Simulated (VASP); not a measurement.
Set up this calculation in VASP 6.6.1, as the native input.

```yaml
Task: single point
Functional: PBEsol
Potentials_or_basis: VASP PAW PBE potentials, release 64 (Ag)
Cutoff: 520 eV
k_mesh: 16 × 16 × 16
Occupations: gaussian, width 0.1 eV
Spin: no spin polarisation
Dipole_correction: no
Further_INCAR_settings: ALGO = Normal; EDIFF = 1e-06; NBANDS = 18
```

The structure of Ag lies in POSCAR:

```
Ag
1.0
    3.2251146552      0.0000000000      0.0000000000
    0.0000000000      3.2251146552      0.0000000000
    0.0000000000      0.0000000000      3.2251146552
Ag
2
Direct
    0.0000000000      0.0000000000      0.0000000000
    0.5000000000      0.5000000000      0.5000000000
```

This isn't the form of Ag at room conditions, which is fcc.

These files were run (other wordings do the same):

INCAR

```
SYSTEM = Ag
ALGO = Normal ; EDIFF = 1E-6
ENCUT = 520 ; GGA = PS
ISIF = 2 ; ISMEAR = 0
LASPH = .TRUE. ; LCHARG = .FALSE.
LREAL = .FALSE. ; LWAVE = .FALSE.
NBANDS = 18 ; NELM = 80
PREC = Accurate ; SIGMA = 0.1
```

KPOINTS

```
k-points
0
G
  16 16 16
  0 0 0
```

Potentials or basis: VASP PAW PBE potentials, release 64 (Ag).

Run with:

```console
$ cat potpaw_PBE.64/Ag/POTCAR > POTCAR
$ mpirun -np 1 vasp_std > vasp.out
```

Results of the run:

* Pressure: -0.2 GPa
* Band gap on the k mesh: zero (bands 11 and 12 overlap by 7.69 eV)

Caveat: the PAW data sets were made with another functional, which shifts forces and pressure a little.

Wall time 73 s on 1 thread of Intel Xeon 8259CL, with other jobs on the host, peak memory 0.2 GiB.
